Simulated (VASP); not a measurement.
# H6CSO in VASP: notebook, part 3 of 4

VASP 6.6.1. The steps go on from the part before.

## Step 4: Single point, PBE

Contents of INCAR:

```
SYSTEM = H6CSO
ALGO = Normal
EDIFF = 1E-6
ENCUT = 520
GGA = PE
ISIF = 2
ISMEAR = -1
LASPH = .TRUE.
LCHARG = .FALSE.
LREAL = Auto
LWAVE = .FALSE.
NBANDS = 68
NELM = 100
PREC = Accurate
SIGMA = 0.05
```

Contents of KPOINTS:

```
k-points
0
G
  1 1 1
  0 0 0
```

Contents of POSCAR:

```
H6CSO
1.0
    7.9791120000      0.0000000000      0.0000000000
    0.0000000000      7.9791120000      0.0000000000
    0.0000000000      0.0000000000      7.9791120000
S H C O
4 24 4 4
Direct
    0.6802887339      0.3063874777      0.6829832693
   -0.0989458476      0.4067119248      0.2499275609
    0.7113322886      0.9939827891      0.2169289014
    0.0532640725      0.7636689396      1.0248383529
    0.6876203768      0.3316910453      0.5106833943
    0.6283405973      0.1457555678      0.6619282948
   -0.0300534696      0.5368141217      0.3316659799
   -0.0177338030      0.2902703960      0.3371678452
    0.7500208043      0.8509844203      0.3047832892
    0.8013799029      0.9302914911      0.0882053040
    0.1391382901      0.6652244009      0.9226465301
    0.1702445084      0.8886828509      1.0118419193
    0.4157981490      0.7433784612      0.8880812802
    0.4639112723      0.3969739991      0.8906755539
    0.6232523118      0.6746866067      0.9527501306
    0.5530189324      0.6373641578      0.7448197243
    0.2302762513      0.1632512490      0.2621970966
    0.4530454015      0.0313819382      0.1088842969
    0.2520831892      0.3034924187      0.0842950945
    0.1071798466      0.1531749398      0.0668996751
    0.9675512764      0.6693226013      0.6359604928
    1.1127052735      0.9301035002      0.4678214819
    0.9740557596      0.9028698933      0.6891994999
    0.7963041501      0.8071198900      0.5655892535
    0.3627972637      0.2696665995      0.6295813369
    0.0130089664      0.1583634871      0.6442822209
    0.1898958180      0.3978262243      0.6079247916
    0.2466565202      0.2871246825      0.8057914214
    0.5072118301      0.6395448516      0.8817397224
    0.2351013496      0.1753327939      0.1262170527
    0.9372220869      0.8053903743      0.5951288815
    0.2322188233      0.2835403238      0.6696985830
    0.4086294314      0.4978749515      0.9268073941
    0.3558416024      0.0601445374      0.0429872397
    1.0384363573      0.8369227052      0.4483330977
    0.1229209466      0.1511195732      0.5998787835
```

Launch:

```console
$ cat potpaw_PBE.64/S/POTCAR potpaw_PBE.64/H/POTCAR potpaw_PBE.64/C/POTCAR potpaw_PBE.64/O/POTCAR > POTCAR
$ mpirun -np 1 vasp_gam > vasp.out
```

It took 71 s on 1 thread of Intel Xeon Platinum 8259CL at 2.50GHz (Skylake/Cascade Lake), shared host; peak memory 0.46 GiB.

Results (log left out):

- Free energy: -165.6231 eV
- Pressure: -0.2 GPa
- Largest force: 2.540 eV/Å
- Band gap on the k mesh: 3.98 eV

Forces on the atoms (eV/Å):
```
S    0.315 -0.441 -0.785
S   -0.580  0.242 -0.323
S    0.195 -0.538  0.354
S   -0.129  0.565  0.439
H    0.046 -0.009  0.670
H    0.081  0.166  0.068
H    0.230  0.112  0.057
H    0.249 -0.263  0.402
H   -0.248  0.556 -0.158
H    0.016  0.135 -0.243
H    0.293 -0.471 -0.428
H   -0.054 -0.204  0.091
H    0.496  0.115  0.091
H    0.519 -0.477 -0.205
H   -0.657 -0.671  0.337
H   -0.560 -0.244  1.015
H    0.063 -0.107  0.127
H    0.493  0.000  0.850
H    0.748  0.557  0.356
H    0.867 -0.535  0.748
H   -0.361  1.570  0.055
H    0.123  0.569  0.430
H   -0.558 -0.969  0.007
H    1.144  0.241  0.196
H   -0.174 -0.646 -0.533
H   -1.366  0.563  0.745
H   -0.069  0.639  0.582
H   -0.917 -0.012  0.067
C    0.072  1.016 -1.636
C   -0.348 -0.854 -1.631
C    0.459 -0.738 -0.174
C   -0.470 -0.519 -1.026
O    0.335  0.617  0.479
O   -1.898  0.917 -0.443
O   -0.887 -0.969 -0.397
O    2.532  0.088 -0.183
```

Stress tensor (GPa, compression positive):
```
-0.86 -0.35 -0.33
-0.35 -0.11  0.18
-0.33  0.18  0.22
```

Levels at points of the mesh, in eV from the valence-band top:
```tsv
k point	band 40	band 41	band 42	band 43	band 44	band 45	band 46	band 47	band 48	band 49
(0.00, 0.00, 0.00)	-0.72	-0.58	-0.50	-0.33	0.00	3.98	4.40	4.75	5.34	5.43
```

Caveat: the k points lie up to 0.79 Å⁻¹ apart.

## Step 5: Single point, PBE

Contents of INCAR:

```
PREC     = Accurate       # precision mode
ENCUT    = 520            # plane-wave cutoff, eV
EDIFF    = 1E-6           # SCF threshold, eV
ISMEAR   = -1             # smearing method
SIGMA    = 0.05           # smearing width, eV
LREAL    = Auto         
LASPH    = True           # aspherical terms in the spheres
NELM     = 80             # most SCF steps
ALGO     = Normal         # electronic algorithm
ISIF     = 2              # what is computed and relaxed
LWAVE    = False          # write WAVECAR
LCHARG   = False          # write CHGCAR
GGA      = PE             # functional
NBANDS   = 68             # bands
```

Contents of KPOINTS:

```
Automatic mesh
0
Gamma
  1 1 1
```

Contents of POSCAR:

```
H6CSO
1.0
    7.9791120000      0.0000000000      0.0000000000
    0.0000000000      7.9791120000      0.0000000000
    0.0000000000      0.0000000000      7.9791120000
S H C O
4 24 4 4
Direct
    0.6795117051      0.2903581251      0.6955159923
   -0.0805854085      0.4019118919      0.2356527894
    0.7150545073      1.0481868158      0.2386982411
    0.0397412644      0.7448447897      1.0298013112
    0.6670541785      0.3614562623      0.5365008036
    0.5848520487      0.1583760198      0.6728944273
   -0.0137107989      0.5528936052      0.2655182682
    0.0188116171      0.3443616282      0.3478582579
    0.6578927580      0.8998620398      0.2836781837
    0.7756752882      0.9869393988      0.1008758869
    0.1632512490      0.6601987790      0.9449171788
    0.1521472565      0.8739318360      1.0401909385
    0.4487592103      0.7724042475      0.9965645300
    0.5115481522      0.4487592103      0.8872666532
    0.6599355918      0.6921572225      0.9378988539
    0.5147439966      0.7531163869      0.7912910610
    0.1747186905      0.0809237920      0.1932796532
    0.4596376138      0.0597936211      0.0626886801
    0.3494749792      0.2360663693      0.2103993527
    0.1980796861      0.2717344988      0.0519356039
    1.0206398908      0.6469266254      0.6331155647
    1.0198628619      0.9450049078      0.4750904612
    0.8919664243      0.8315085689      0.6666531313
    0.8447807225      0.6731450818      0.5014593103
    0.3212888853      0.1251643040      0.6344315006
   -0.0096627294      0.2338982082      0.6942627200
    0.2508299169      0.3172032176      0.5152703709
    0.2666336805      0.2960229158      0.7413481600
    0.5240432770      0.6912924646      0.9165556267
    0.2658691844      0.1660836444      0.1249261823
    0.9392649207      0.7442682845      0.5693616031
    0.2308527565      0.2277321085      0.6271625213
    0.4440469065      0.5329540430      0.9380993775
    0.3569946129      0.0617737914      0.0046120420
    1.0264550742      0.8336140663      0.4417910163
    0.0591544523      0.1612961442      0.6267364088
```

Launch:

```console
$ cat potpaw_PBE.64/S/POTCAR potpaw_PBE.64/H/POTCAR potpaw_PBE.64/C/POTCAR potpaw_PBE.64/O/POTCAR > POTCAR
$ mpirun -np 1 vasp_gam > vasp.out
```

Run time: 74 s. Hardware: 1 thread of Intel Xeon Platinum 8259CL at 2.50GHz (Skylake/Cascade Lake), shared host; peak memory 0.46 GiB.

The run converged. Its results:

```
Free energy            : -165.4713 eV
Pressure               : 1.1 GPa
Largest force          : 2.740 eV/Å
Band gap on the k mesh : 3.88 eV
```

Forces in eV/Å, atoms in the order of the input:
```
S    0.808  1.403 -0.257
S   -1.302  0.569 -0.904
S   -0.542  1.244  0.913
S    1.048  0.344 -0.452
H   -0.051 -0.658  0.725
H   -0.660 -0.799 -0.462
H    0.005  0.496 -0.264
H    1.037 -1.150  1.402
H   -0.263 -0.814  0.275
H    0.662 -0.550 -1.274
H   -0.519 -0.074  0.184
H   -0.395 -0.091  0.002
H    0.523  0.415  0.398
H    0.676 -0.968 -0.749
H    0.018 -0.171  0.661
H   -0.384 -0.650 -0.158
H    0.540  0.985 -0.244
H    2.301 -0.619  0.503
H    0.012 -0.480  0.001
H    0.446 -1.407  0.849
H   -0.214  0.745 -0.309
H    0.156  2.670  0.597
H   -0.133 -0.422 -0.211
H   -0.817 -0.179  0.348
H   -0.140 -0.425 -0.713
H   -0.481  0.289  0.228
H   -0.008 -1.087  0.966
H   -0.640  0.299  0.097
C   -0.370  0.527 -0.486
C   -1.577  0.733 -1.127
C    0.597 -0.613  0.260
C   -0.326  0.854 -0.430
O   -0.512  0.845  0.274
O   -1.578  0.903  0.092
O    0.503 -2.167 -0.469
O    1.581  0.001 -0.269
```

Stress tensor (GPa, compression positive):
```
 1.06 -0.54  0.06
-0.54  1.60  1.19
 0.06  1.19  0.56
```

Levels at points of the mesh, in eV from the valence-band top:
| k point | band 41 | band 42 | band 43 | band 44 | band 45 | band 46 | band 47 | band 48 |
| --- | --- | --- | --- | --- | --- | --- | --- | --- |
| (0.00, 0.00, 0.00) | -0.58 | -0.46 | -0.18 | 0.00 | 3.88 | 4.54 | 4.80 | 5.03 |

Caveat: the k points lie up to 0.79 Å⁻¹ apart; the atoms stand as in a frame of molecular dynamics.

(Continued in part 4 of 4.)
